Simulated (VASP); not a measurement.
Set up this calculation in VASP 6.6.1, as the native input.

```yaml
Task: single point
Functional: LDA
Potentials_or_basis: VASP PAW LDA potentials, release 64 (Si, O)
Cutoff: 600 eV
k_mesh: 6 × 4 × 4
Occupations: gaussian, width 0.1 eV
Spin: no spin polarisation
Dipole_correction: no
Further_INCAR_settings: ALGO = Normal; EDIFF = 1e-06; NBANDS = 44
```

The structure of SiO2 lies in POSCAR:

```
SiO2
1.0
    4.0465328267      0.0000000000      0.0000000000
    0.0000000000      4.9993496068      0.0000000000
    0.0000000000      0.0000000000      4.4623681288
Si O
4 8
Direct
    0.5000000000      0.3477316206      0.7500000000
    0.0000000000      0.1522683794      0.2500000000
    0.5000000000      0.6522683794      0.2500000000
    0.0000000000      0.8477316206      0.7500000000
    0.2682167157      0.6171581592      0.5804177718
    0.7682167157      0.8828418408      0.4195822282
    0.2317832843      0.8828418408      0.0804177718
    0.7317832843      0.6171581592      0.9195822282
    0.2682167157      0.3828418408      0.0804177718
    0.7682167157      0.1171581592      0.9195822282
    0.2317832843      0.1171581592      0.5804177718
    0.7317832843      0.3828418408      0.4195822282
```

These files were run (other wordings do the same):

INCAR

```
SYSTEM = SiO2
PREC = Accurate
ENCUT = 600
EDIFF = 1E-6
ISMEAR = 0
SIGMA = 0.1
LREAL = .False.
LASPH = .True.
NELM = 120
ALGO = Normal
ISIF = 2
LWAVE = .False.
LCHARG = .False.
NBANDS = 44
GGA_COMPAT = .False.
```

KPOINTS

```
regular mesh
0
Gamma
  6 4 4
  0 0 0
```

Potentials or basis: VASP PAW LDA potentials, release 64 (Si, O).

Launch:

```sh
$ cat potpaw_LDA.64/Si/POTCAR potpaw_LDA.64/O/POTCAR > POTCAR
$ mpirun -np 1 vasp_std > vasp.out
```

Results of the run:

```json
{
  "Pressure": "0.6 GPa",
  "Largest force": "0.035 eV/Å",
  "Band gap on the k mesh": "6.10 eV"
}
```

It took 100 s on 1 thread of Oxide Virtual Turin-like Processor, on a shared host, peak memory 0.21 GiB.
